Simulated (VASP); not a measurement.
Input of a VASP 6.6.1 run:

The input INCAR:

```
SYSTEM = TaSeO
PREC = Accurate ; ENCUT = 520
EDIFF = 1E-6 ; ISMEAR = 0
SIGMA = 0.1 ; LREAL = .False.
LASPH = .True. ; NELM = 200
ALGO = Normal ; ISIF = 2
LWAVE = .False. ; LCHARG = .True.
ISPIN = 2 ; MAGMOM = 1 0 0
LORBIT = 11 ; LMAXMIX = 4
LDIPOL = .True. ; IDIPOL = 3
DIPOL = 0.5 0.5 0.500 ; GGA = PE
LELF = .True. ; LVHAR = .True.
LVACPOTAV = .True. ; NBANDS = 22
GGA_COMPAT = .False. ; NELMDL = -8
```

The input KPOINTS:

```
regular mesh
0
Gamma
  6 6 1
  0 0 0
```

POSCAR

```
TaSeO
1.0
    5.5498120000      0.0000000000      0.0000000000
   -2.7749060000      4.8062780000      0.0000000000
    0.0000000000      0.0000000000     14.0000000000
Ta Se O
1 1 1
Direct
    0.0000000000      0.0000000000      0.5000000000
    0.6666666700      0.3333333300      0.5000000000
    0.3333333300      0.6666666700      0.5000000000
```

Potentials or basis: VASP PAW PBE potentials, release 64 (Ta_pv, Se, O).

Command:

```console
$ cat potpaw_PBE.64/Ta_pv/POTCAR potpaw_PBE.64/Se/POTCAR potpaw_PBE.64/O/POTCAR > POTCAR
$ mpirun -np 1 vasp_std > vasp.out
```

Task: Predict the site moments.

Result: Ta +1.46; Se -0.22; O +0.02 μB.

Task: What does it give for the net moment?

Result: 1.86 μB per cell.

Timing: the PBE single point behind this (3 atoms in its input) took 9.5 min (wall time) on one MPI rank of Intel Xeon 8259CL. The host was shared with other jobs.
